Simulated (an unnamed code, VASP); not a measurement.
One calculation of Al3Ni2, two programs

Contents of INCAR:

```
PREC = Accurate
ENCUT = 520
EDIFF = 1E-6
ISMEAR = 0
SIGMA = 0.15
LREAL = F
LASPH = T
NELM = 80
ALGO = Fast
ISIF = 2
LWAVE = F
LCHARG = T
GGA = PS
LELF = T
LVHAR = T
NBANDS = 22
```

Contents of KPOINTS:

```
Automatic mesh
0
Gamma
  12 12 10
```

The input POSCAR:

```
Al3Ni2
1.0
    4.1032181344      0.0000000000      0.0000000000
   -2.0516090672      3.5534911417      0.0000000000
    0.0000000000      0.0000000000      5.1024378412
Al Ni
3 2
Direct
    0.0000000000      0.0000000000      0.0000000000
    0.3333333333      0.6666666667      0.6477829059
    0.6666666667      0.3333333333      0.3522170941
    0.3333333333      0.6666666667      0.1455709067
    0.6666666667      0.3333333333      0.8544290933
```

Input for the unnamed code:

```yaml
crystal:
  lattice:
    - [4.1032181344, 0.0, 0.0]
    - [-2.0516090672, 3.5534911417, 0.0]
    - [0.0, 0.0, 5.1024378412]
  atoms:
    - { symbol: Al, position: [0.0, 0.0, 0.0] }
    - { symbol: Al, position: [0.3333333333, 0.6666666667, 0.6477829059] }
    - { symbol: Al, position: [0.6666666667, 0.3333333333, 0.3522170941] }
    - { symbol: Ni, position: [0.3333333333, 0.6666666667, 0.1455709067] }
    - { symbol: Ni, position: [0.6666666667, 0.3333333333, 0.8544290933] }
basis:
  ecutwfc: 420
kpoints:
  mp_grid: { grid: [12, 12, 10] }
hamiltonian:
  xc: pbesol
scf:
  occupations: { method: gaussian, width: 0.15 }
output:
  forces: true
  stress: true
  eigenvalues: true
```

Change from the starting cell: strain +0.025 along x and y, +0.050 along z, atoms carried along.

Alike in both runs: task single point; functional PBEsol; k mesh 12 × 12 × 10; occupations gaussian, width 0.15 eV; no spin polarisation.

```csv
,VASP,unnamed code
version,VASP 6.6.1,unnamed code
potentials or method,"VASP PAW PBE potentials, release 64 (Al, Ni)","scalar-relativistic, plane waves, PAW"
plane-wave cutoff (eV),520,420
valence electrons in the cell,29,45
```

The unnamed code gave:

* gap on the k mesh at the Fermi level (eV): none
* pressure (GPa): -11.5
* traceless stress, the component that is largest in VASP (GPa): -3.00
* rms of the force components (eV/Å): 0.062

Problem. Which values does VASP return?

Solution. gap on the k mesh at the Fermi level (eV): none; pressure (GPa): -11.4; traceless stress, the component that is largest in VASP (GPa): -2.96; rms of the force components (eV/Å): 0.062.

VASP's potentials were made for PBE, not for PBEsol. Atom by atom the forces differ by 0.004 eV/Å (rms over components). A gap of «none» marks a metal or a gap that the smearing closes. VASP's potentials hold 29 valence electrons a cell and the unnamed code's 45, so a difference there can come from the potentials and not from the codes.

Time and hardware:

|  | unnamed code | VASP |
| --- | --- | --- |
| wall time | 8.2 s | not given |
| run on | 2 threads | 1 core |
| processor | Intel Xeon Platinum 8375C (Ice Lake) | Intel Xeon Platinum 8259CL (Skylake/Cascade Lake) |
| launch command | `dft run input.yaml --threads 2 --pin off --max-ram 5120MiB --backend cpu --events-out ev --progress --plain --runs-dir out` | `mpirun -np 1 vasp_std > vasp.out` |

Each run was timed once on a host shared with other jobs, which can slow it. A time includes anything else that the run computed. The unnamed code was a development build. These times show the scale of the cost.
